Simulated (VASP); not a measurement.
Wanted: the native input for a VASP 6.6.1 run.

| Quantity | Value |
| --- | --- |
| Task | single point |
| Functional | PBEsol |
| Potentials or basis | VASP PAW PBE potentials, release 64 (Te, Mo_sv) |
| Cutoff | 520 eV |
| k mesh | 6 × 6 × 2 |
| Occupations | gaussian, width 0.01 eV |
| Spin | no spin polarisation |
| Dipole correction | no |
| Further INCAR settings | ALGO = Normal; EDIFF = 1e-07; NBANDS = 35 |

The structure of Te2Mo lies in POSCAR:

```
Te2Mo
1.0
    3.4588984316      0.0000000000      0.0000000000
   -1.7294492158      2.9954939109      0.0000000000
    0.0000000000      0.0000000000     13.8679108605
Te Mo
4 2
Direct
    0.3333333333      0.6666666667      0.6189796879
    0.6666666667      0.3333333333      0.1189796879
    0.3333333333      0.6666666667      0.8810203121
    0.6666666667      0.3333333333      0.3810203121
    0.3333333333      0.6666666667      0.2500000000
    0.6666666667      0.3333333333      0.7500000000
```

One way to write it, as run:

INCAR

```
SYSTEM = Te2Mo
ALGO = Normal
EDIFF = 1E-7
ENCUT = 520
GGA = PS
ISIF = 2
ISMEAR = 0
LASPH = .True.
LCHARG = .False.
LREAL = .False.
LWAVE = .False.
NBANDS = 35
NELM = 60
PREC = Accurate
SIGMA = 0.01
```

KPOINTS

```
k-points
0
Gamma
  6 6 2
  0 0 0
```

Potentials or basis: VASP PAW PBE potentials, release 64 (Te, Mo_sv).

Run with:

```bash
$ cat potpaw_PBE.64/Te/POTCAR potpaw_PBE.64/Mo_sv/POTCAR > POTCAR
$ mpirun -np 1 vasp_std > vasp.out
```

Results of the run:

```yaml
Pressure: 1.6 GPa
Largest_force: 0.028 eV/Å
Band_gap_on_the_k_mesh: 0.81 eV (least direct gap 1.05 eV)
```

Caveat: the PAW data sets were made with another functional, which shifts forces and pressure a little; spin-orbit coupling is left out, which moves the levels of the heavy elements; this functional lacks dispersion, which binds layers or chains, so the pressure and a relaxed spacing across them are unreliable.

Run time: 110 s on 1 thread of Intel(R) Xeon(R) Platinum 8259CL CPU @ 2.50GHz (Skylake/Cascade Lake) (shared host), peak memory 0.3 GiB.
